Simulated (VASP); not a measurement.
# Ni in VASP: single point with PBE+U

Aim: the single point of Ni with PBE+U.

Everything below comes from runs of VASP 6.6.1. Logs are shortened: lines on timing, memory, paths and dates and some standing lists are left out, and cuts for length are marked.

**1. The cell of the first run**

The cell holds a slab with vacuum, 4 atoms: a = 2.489 Å, b = 2.489 Å, c = 19.097 Å, α = 90.00°, β = 90.00°, γ = 120.00°.

**2. Single point, PBE+U**

File INCAR:

```
SYSTEM = Ni
  ALGO = Normal
  EDIFF = 1E-6
  ENCUT = 520
  GGA = PE
  GGA_COMPAT = .False.
  ISIF = 2
  ISMEAR = -1
  LASPH = .True.
  LCHARG = .False.
  LDAU = .True.
  LDAUJ = 0
  LDAUL = 2
  LDAUPRINT = 1
  LDAUTYPE = 2
  LDAUU = 3
  LMAXMIX = 4
  LREAL = .False.
  LWAVE = .False.
  NBANDS = 28
  NELM = 200
  NELMDL = -8
  PREC = Accurate
  SIGMA = 0.1
```

File KPOINTS:

```
k-points
0
Gamma
  8 8 1
  0 0 0
```

File POSCAR:

```
Ni
1.0
    2.4890160000      0.0000000000      0.0000000000
   -1.2445080000      2.1555510000      0.0000000000
    0.0000000000      0.0000000000     19.0968190000
Ni
4
Direct
    0.0000000000      0.0000000000      0.3422420000
    0.3333330000      0.6666670000      0.4462600000
    0.6666670000      0.3333330000      0.5535260000
    0.0000000000      0.0000000000      0.6597460000
```

Potentials or basis: VASP PAW PBE potentials, release 64 (Ni).

On the command line:

```bash
$ cat potpaw_PBE.64/Ni/POTCAR > POTCAR
$ mpirun -np 1 vasp_std > vasp.out
```

OUTCAR:

```text
SYSTEM = Ni
   EDIFF = 1E-6
   ENCUT = 520
   GGA = PE
   ISIF = 2
   ISMEAR = -1
   LASPH = .True.
   LREAL = .False.
   NELM = 200
   NELMDL = -8
   PREC = Accurate

 ion  position               nearest neighbor table
   1  0.000  0.000  0.342-   2 2.45   2 2.45   2 2.45
   2  0.333  0.667  0.446-   1 2.45   1 2.45   1 2.45   3 2.50   3 2.50   3 2.50
   3  0.667  0.333  0.554-   4 2.49   4 2.49   4 2.49   2 2.50   2 2.50   2 2.50
   4  0.000  0.000  0.660-   3 2.49   3 2.49   3 2.49

  LATTYP: Found a hexagonal cell.
 ALAT       =     2.4890160000
 C/A-ratio  =     7.6724372202

  Lattice vectors:

 A1 = (   2.4890160000,   0.0000000000,   0.0000000000)
 A2 = (  -1.2445080000,   2.1555510000,   0.0000000000)
 A3 = (   0.0000000000,   0.0000000000,  19.0968190000)

Analysis of symmetry for initial positions (statically):
=====================================================================
 Subroutine PRICEL returns:
 Original cell was already a primitive cell.

 Routine SETGRP: Setting up the symmetry group for a
 hexagonal supercell.

 Subroutine GETGRP returns: Found  6 space group operations
 (whereof  6 operations were pure point group operations)
 out of a pool of 24 trial point group operations.

The static configuration has the point symmetry C_3v.

Analysis of symmetry for dynamics (positions and initial velocities):
=====================================================================
 Subroutine PRICEL returns:
 Original cell was already a primitive cell.

 Routine SETGRP: Setting up the symmetry group for a
 hexagonal supercell.

 Subroutine GETGRP returns: Found  6 space group operations
 (whereof  6 operations were pure point group operations)
 out of a pool of 24 trial point group operations.

The dynamic configuration has the point symmetry C_3v.

 Subroutine INISYM returns: Found  6 space group operations
 (whereof  6 operations are pure point group operations),
 and found     1 'primitive' translations

----------------------------------------------------------------------------------------

                                     Primitive cell

  volume of cell :     102.4583

  direct lattice vectors                    reciprocal lattice vectors
     2.489016000  0.000000000  0.000000000     0.401765196  0.231959253  0.000000000
    -1.244508000  2.155551000  0.000000000     0.000000000  0.463918506  0.000000000
     0.000000000  0.000000000 19.096819000     0.000000000  0.000000000  0.052364742

  length of vectors
     2.489016000  2.489015925 19.096819000     0.463918492  0.463918506  0.052364742

  position of ions in fractional coordinates (direct lattice)
     0.000000000  0.000000000  0.342242000
     0.333333000  0.666667000  0.446260000
     0.666667000  0.333333000  0.553526000
     0.000000000  0.000000000  0.659746000

  ion indices of the primitive-cell ions
   primitive index   ion index
                 1           1
                 2           2
                 3           3
                 4           4

----------------------------------------------------------------------------------------

 KPOINTS: k-points

Automatic generation of k-mesh.
 Grid dimensions read from file:
 generate k-points for:    8    8    1

 Generating k-lattice:

  Cartesian coordinates                     Fractional coordinates (reciprocal lattice)
     0.050220649  0.028994907  0.000000000     0.125000000  0.000000000  0.000000000
     0.000000000  0.057989813  0.000000000     0.000000000  0.125000000  0.000000000
     0.000000000  0.000000000  0.052364742     0.000000000  0.000000000  1.000000000

  Length of vectors
     0.057989812  0.057989813  0.052364742

  Shift w.r.t. Gamma in fractional coordinates (k-lattice)
     0.000000000  0.000000000  0.000000000

 Subroutine IBZKPT returns following result:
 ===========================================

 Found     10 irreducible k-points:

 Following reciprocal coordinates:
            Coordinates               Weight
  0.000000  0.000000  0.000000      1.000000
  0.125000  0.000000  0.000000      6.000000
  0.250000  0.000000  0.000000      6.000000
  0.375000  0.000000  0.000000      6.000000
  0.500000  0.000000  0.000000      3.000000
  0.125000  0.125000  0.000000      6.000000
  0.250000  0.125000  0.000000     12.000000
  0.375000  0.125000  0.000000     12.000000
  0.250000  0.250000  0.000000      6.000000
  0.375000  0.250000  0.000000      6.000000
   k-points           NKPTS =     10   k-points in BZ     NKDIM =     10   number of bands    NBANDS=     28
   number of dos      NEDOS =    301   number of ions     NIONS =      4
   total plane-waves  NPLWV =  57600
   dimension x,y,z NGX =    20 NGY =   20 NGZ =  144
   dimension x,y,z NGXF=    40 NGYF=   40 NGZF=  288
   ions per type =               4
   NGX,Y,Z   is equivalent  to a cutoff of  13.36, 13.36, 12.54 a.u.
   NGXF,Y,Z  is equivalent  to a cutoff of  26.72, 26.72, 25.07 a.u.
 SYSTEM =  Ni
   PREC   = accura    normal or accurate (medium, high low for compatibility)
   ISTART =      0    job   : 0-new  1-cont  2-samecut
   ICHARG =      2    charge: 1-file 2-atom 10-const
   ISPIN  =      1    spin polarized calculation?
   LNONCOLLINEAR =      F non collinear calculations
   LSORBIT =      F    spin-orbit coupling
   LASPH  =      T    aspherical Exc in radial PAW
   ENCUT  =  520.0 eV  38.22 Ry    6.18 a.u.   4.63  4.63 35.51*2*pi/ulx,y,z
   NELM   =    200;   NELMIN=  2; NELMDL= -8     # of ELM steps
   EDIFF  = 0.1E-05   stopping-criterion for ELM
   LREAL  =      F    real-space projection
   EDIFFG = 0.1E-04   stopping-criterion for IOM
   NSW    =      0    number of steps for IOM
   IBRION =     -1    ionic relax: 0-MD 1-quasi-New 2-CG
   NFREE  =      0    steps in history (QN), initial steepest desc. (CG)
   ISIF   =      2    stress and relaxation
   ISYM   =      2    0-nonsym 1-usesym 2-fastsym
   POTIM  = 0.5000    time-step for ionic-motion
   TEBEG  =    0.0;   TEEND  =   0.0 temperature during run
   PSTRESS=    0.0 pullay stress
   NELECT =      40.0000    total number of electrons
   NUPDOWN=      -1.0000    fix difference up-down
   EMIN   =  10.00;   EMAX   =-10.00  energy-range for DOS
   EFERMI =   0.00;   METHOD = LEGACY
   ISMEAR =    -1;   SIGMA  =   0.10  broadening in eV -4-tet -1-fermi 0-gaus
   EFERMI_NEDOS =   21; number of points for ismear=-14 and -15
   IALGO  =     38    algorithm
   IMIX   =      4    mixing-type and parameters
     AMIX     =   0.40;   BMIX     =  1.00
     AMIX_MAG =   1.60;   BMIX_MAG =  1.00
  volume/ion in A,a.u.               =      25.61       172.86
  Fermi-wavevector in a.u.,A,eV,Ry     =   1.196499  2.261056 19.478248  1.431611
  Thomas-Fermi vector in A             =   2.332438
   LORBIT       =      0    0 simple, 1 ext, 2 COOP (PROOUT), +10 PAW based schemes
 LDA+U is selected, type is set to LDAUTYPE =  2
   angular momentum for each species LDAUL =     2
   U (eV)           for each species LDAUU =   3.0
   J (eV)           for each species LDAUJ =   0.0
   GGA     = PE    functional components
   LHFCALC =     F    Hartree Fock is set to
   AEXX    =    0.0000 exact exchange contribution
   IVDW    =     0    specifies the selected vdW correction
   LEPSILON=     F    determine dielectric tensor
   LRPA    =     F    only Hartree local field effects (RPA)
 non-spin polarized calculation
  energy-cutoff  :      520.00
  volume of cell :      102.46
 maximum number of plane-waves:      2788
 NGX is ok and might be reduce to    20

atom =   1  type =  1  l = 2

 onsite density matrix

spin component  1

  0.8134 -0.0000  0.0000  0.0238 -0.0000
 -0.0000  0.8877 -0.0000  0.0000  0.0238
  0.0000 -0.0000  0.8479 -0.0000 -0.0000
  0.0238  0.0000 -0.0000  0.8877 -0.0000
 -0.0000  0.0238 -0.0000 -0.0000  0.8134

spin component  2

  0.8134 -0.0000  0.0000  0.0238 -0.0000
 -0.0000  0.8877 -0.0000  0.0000  0.0238
  0.0000 -0.0000  0.8479 -0.0000 -0.0000
  0.0238  0.0000 -0.0000  0.8877 -0.0000
 -0.0000  0.0238 -0.0000 -0.0000  0.8134
[... 100 lines left out ...]
 occupancies and eigenvectors

  o =  0.8050  v =  0.0000  0.2477 -0.0000 -0.0000 -0.9688  0.0000  0.0000  0.0000  0.0000  0.0000      0.0000  0.0000  0.0000  0.0000  0.0000  0.0000  0.0000  0.0000  0.0000  0.0000
  o =  0.8050  v =  0.0000  0.0000  0.0000  0.0000  0.0000  0.0000  0.2477 -0.0000 -0.0000 -0.9688      0.0000  0.0000  0.0000  0.0000  0.0000  0.0000  0.0000  0.0000  0.0000  0.0000
  o =  0.8050  v =  0.9688 -0.0000  0.0000 -0.2477  0.0000  0.0000  0.0000  0.0000  0.0000  0.0000      0.0000  0.0000  0.0000  0.0000  0.0000  0.0000  0.0000  0.0000  0.0000  0.0000
  o =  0.8050  v =  0.0000  0.0000  0.0000  0.0000  0.0000  0.9688 -0.0000  0.0000 -0.2477  0.0000      0.0000  0.0000  0.0000  0.0000  0.0000  0.0000  0.0000  0.0000  0.0000  0.0000
  o =  0.8450  v = -0.0000 -0.0000 -1.0000 -0.0000  0.0000  0.0000  0.0000  0.0000  0.0000  0.0000      0.0000  0.0000  0.0000  0.0000  0.0000  0.0000  0.0000  0.0000  0.0000  0.0000
  o =  0.8450  v =  0.0000  0.0000  0.0000  0.0000  0.0000 -0.0000 -0.0000 -1.0000 -0.0000  0.0000      0.0000  0.0000  0.0000  0.0000  0.0000  0.0000  0.0000  0.0000  0.0000  0.0000
  o =  0.8964  v =  0.0000  0.0000  0.0000  0.0000  0.0000  0.0000 -0.9688  0.0000  0.0000 -0.2477      0.0000  0.0000  0.0000  0.0000  0.0000  0.0000  0.0000  0.0000  0.0000  0.0000
  o =  0.8964  v =  0.0000 -0.9688  0.0000  0.0000 -0.2477  0.0000  0.0000  0.0000  0.0000  0.0000      0.0000  0.0000  0.0000  0.0000  0.0000  0.0000  0.0000  0.0000  0.0000  0.0000
  o =  0.8964  v =  0.0000  0.0000  0.0000  0.0000  0.0000  0.2477  0.0000 -0.0000  0.9688  0.0000      0.0000  0.0000  0.0000  0.0000  0.0000  0.0000  0.0000  0.0000  0.0000  0.0000
  o =  0.8964  v =  0.2477  0.0000 -0.0000  0.9688  0.0000  0.0000  0.0000  0.0000  0.0000  0.0000      0.0000  0.0000  0.0000  0.0000  0.0000  0.0000  0.0000  0.0000  0.0000  0.0000

 number of electron      40.0000023 magnetization

 Free energy of the ion-electron system (eV)
  ---------------------------------------------------
  ext. energy  EPLUGINS =         0.00000000
  ---------------------------------------------------
  free energy    TOTEN  =       -12.58876270 eV

  energy without entropy =      -12.24648887  energy(sigma->0) =      -12.41762578

 E-fermi :   0.7997     XC(G=0):  -6.5572

 val. band max:        0.7819023582   @ k =   0.3750   0.2500   0.0000
 cond. band min:       0.8224187236   @ k =   0.3750   0.0000   0.0000
 fundamental gap:      0.0405163653
 Fermi energy:         0.7996713651

 k-point     1 :       0.0000    0.0000    0.0000
  band No.  band energies     occupation
      1      -6.9530      2.00000
      2      -5.6743      2.00000
      3      -4.1246      2.00000
      4      -3.5157      2.00000
      5      -1.1576      2.00000
      6      -1.1416      2.00000
[... 20 lines left out ...]
     27       5.9234      0.00000
[... 257 lines left out ...]
      6      -1.9527      2.00000
[... 20 lines left out ...]
     27       9.4587      0.00000
     28       9.7942      0.00000

------------------------ aborting loop because EDIFF is reached ----------------------------------------

  FORCE on cell =-STRESS in cart. coord.  units (eV):
  Direction    XX          YY          ZZ          XY          YZ          ZX
  --------------------------------------------------------------------------------------
  -------------------------------------------------------------------------------------
  Total       -3.4015637     -3.4015635     -1.7292566      0.0000000      0.0000000      0.0000000
  in kB      -53.1914922    -53.1914880    -27.0410154      0.0000000      0.0000000      0.0000000
  external PRESSURE =     -44.4746652 kB  Pullay stress =       0.0000000 kB

 VOLUME and BASIS-vectors are now :
 -----------------------------------------------------------------------------
  energy-cutoff  :      520.00
  volume of cell :      102.46
      direct lattice vectors                 reciprocal lattice vectors
     2.489016000  0.000000000  0.000000000     0.401765196  0.231959253  0.000000000
    -1.244508000  2.155551000  0.000000000     0.000000000  0.463918506  0.000000000
     0.000000000  0.000000000 19.096819000     0.000000000  0.000000000  0.052364742

 POSITION                                       TOTAL-FORCE (eV/Angst)
 -----------------------------------------------------------------------------------
      0.00000      0.00000      6.53573        -0.000000      0.000000      0.135653
     -0.00000      1.43703      8.52215         0.000000     -0.000000      0.255009
      1.24451      0.71852     10.57059         0.000000     -0.000000     -0.065821
      0.00000      0.00000     12.59905        -0.000000      0.000000     -0.324841
 -----------------------------------------------------------------------------------
    total drift:                               -0.000001      0.000000      0.000339

  FREE ENERGIE OF THE ION-ELECTRON SYSTEM (eV)
  ---------------------------------------------------
  free  energy   TOTEN  =       -12.5887626953 eV

  energy  without entropy=      -12.2464888709  energy(sigma->0) =      -12.41762578
```

It took 2.5 min on 1 thread of Intel Xeon 8481C, shared host; peak memory 0.22 GiB.

Results:

```
Free energy            : -12.5888 eV
Largest force          : 0.325 eV/Å
Band gap on the k mesh : zero (bands 20 and 21 overlap by 0.69 eV)
```

Forces on the atoms (eV/Å):
```
Ni   0.000  0.000  0.136
Ni   0.000  0.000  0.255
Ni   0.000  0.000 -0.066
Ni   0.000  0.000 -0.325
```

Eigenvalues of the final occupation matrices:
| site | spin | trace | eigenvalues |
| --- | --- | --- | --- |
| site 1 d | 1 | 4.25 | 0.81 0.81 0.85 0.89 0.89 |
| site 1 d | 2 | 4.25 | 0.81 0.81 0.85 0.89 0.89 |
| site 2 d | 1 | 4.25 | 0.82 0.82 0.82 0.89 0.89 |
| site 2 d | 2 | 4.25 | 0.82 0.82 0.82 0.89 0.89 |
| site 3 d | 1 | 4.24 | 0.81 0.82 0.82 0.89 0.89 |
| site 3 d | 2 | 4.24 | 0.81 0.82 0.82 0.89 0.89 |
| site 4 d | 1 | 4.25 | 0.81 0.81 0.84 0.90 0.90 |
| site 4 d | 2 | 4.25 | 0.81 0.81 0.84 0.90 0.90 |

Caveat: the k points lie up to 0.36 Å⁻¹ apart, too coarse for converged energies and pressures of a metal; there is no dipole correction, which matters where the two faces differ; the run has no spin polarisation; U without spin polarisation on a metal has little footing; the U is typed as a test and isn't derived for this compound. Spin polarisation is off, so any magnetic state and its effect on volume and gap are missing.

The gap in the log of VASP goes by the Fermi energy; the results here count the filled bands.